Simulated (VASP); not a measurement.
# Ir: single point with r2SCAN

Ir:

```xyz
2
Lattice="12.2385 0.0000 0.0000 0.0000 2.2334 0.0000 0.0000 0.0000 7.1930" Properties=species:S:1:pos:R:3 pbc="T T T"
Ir    3.0596    0.0000    1.1796
Ir    9.1788    0.0000    6.0134
```

```yaml
Program: VASP 6.6.1
Task: single point
Functional: r2SCAN
Potentials_or_basis: VASP PAW PBE potentials, release 64 (Ir_sv_GW)
Cutoff: 620 eV
k_mesh: 3 × 12 × 4
Occupations: fermi-dirac, width 0.1 eV
Spin: no spin polarisation
```

* Pressure: 0.3 GPa
* Band gap on the k mesh: zero (bands 17 and 18 overlap by 3.51 eV)

Stress tensor (GPa, compression positive):
```
-0.13  0.00  0.00
 0.00  1.27  0.00
 0.00  0.00 -0.12
```

Levels at points of the mesh, in eV from the Fermi level:
| k point | band 12 | band 13 | band 14 | band 15 | band 16 | band 17 | band 18 | band 19 | band 20 | band 21 |
| --- | --- | --- | --- | --- | --- | --- | --- | --- | --- | --- |
| (0.00, 0.00, 0.00) | -2.17 | -1.68 | -1.68 | -1.68 | -1.67 | 2.66 | 2.66 | 2.66 | 2.66 | 2.92 |
| (0.00, 0.50, 0.00) | -4.80 | 0.11 | 0.11 | 0.11 | 0.11 | 1.27 | 1.28 | 6.23 | 6.30 | 10.82 |
| (0.00, 0.00, 0.50) | -2.16 | -1.68 | -1.68 | -1.68 | -1.67 | 2.66 | 2.66 | 2.66 | 2.66 | 3.03 |
| (0.00, 0.50, 0.50) | -4.80 | 0.11 | 0.11 | 0.11 | 0.11 | 1.28 | 1.28 | 6.26 | 6.31 | 10.93 |

Run time: 11 min on 1 thread of Intel(R) Xeon(R) Platinum 8488C (Sapphire Rapids), on a shared host, peak memory 0.5 GiB.

Caveat: the PAW data sets were made with another functional, which shifts forces and pressure a little; spin-orbit coupling is left out, which moves the levels of the heavy elements.
